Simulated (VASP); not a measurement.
**Cr: single point with LDA**

Cr:

```
Cr
1.0
     0.00000    2.43798    2.43798
     2.43798    0.00000    2.43798
     2.43798    2.43798    0.00000
Cr
2
Cartesian
  0.6095 0.6095 0.6095
  4.2665 4.2665 4.2665
```

This isn't the form of Cr at room conditions, which is bcc.

```
Program                : VASP 6.6.1
Task                   : single point
Functional             : LDA
Potentials or basis    : VASP PAW LDA potentials, release 64 (Cr_sv)
Cutoff                 : 700 eV
k mesh                 : 18 × 18 × 18
Occupations            : fermi-dirac, width 0.1 eV
Spin                   : no spin polarisation
Dipole correction      : no
Further INCAR settings : ALGO = Normal; EDIFF = 1e-06; NBANDS = 21
```

| Item | Value |
| --- | --- |
| Pressure | 5.3 GPa |
| Band gap on the k mesh | zero (bands 14 and 15 overlap by 0.63 eV) |

Levels at points of the mesh, in eV from the Fermi level:
```tsv
k point	band 12	band 13	band 14	band 15	band 16	band 17
(0.00, 0.00, 0.00)	-1.25	-1.25	-1.25	1.16	1.16	1.16
(0.50, 0.00, 0.00)	-1.90	-1.35	-1.35	0.15	2.04	2.04
(0.50, 0.50, 0.00)	-1.25	0.17	0.17	0.69	0.69	3.44
```

Run time: 2.1 min on 1 thread of Intel(R) Xeon(R) Platinum 8488C (Sapphire Rapids), with other jobs on the host, peak memory 0.25 GiB.

Caveat: the cell stands under pressure; the run has no spin polarisation. Spin polarisation is off, so any magnetic state and its effect on volume and gap are missing.
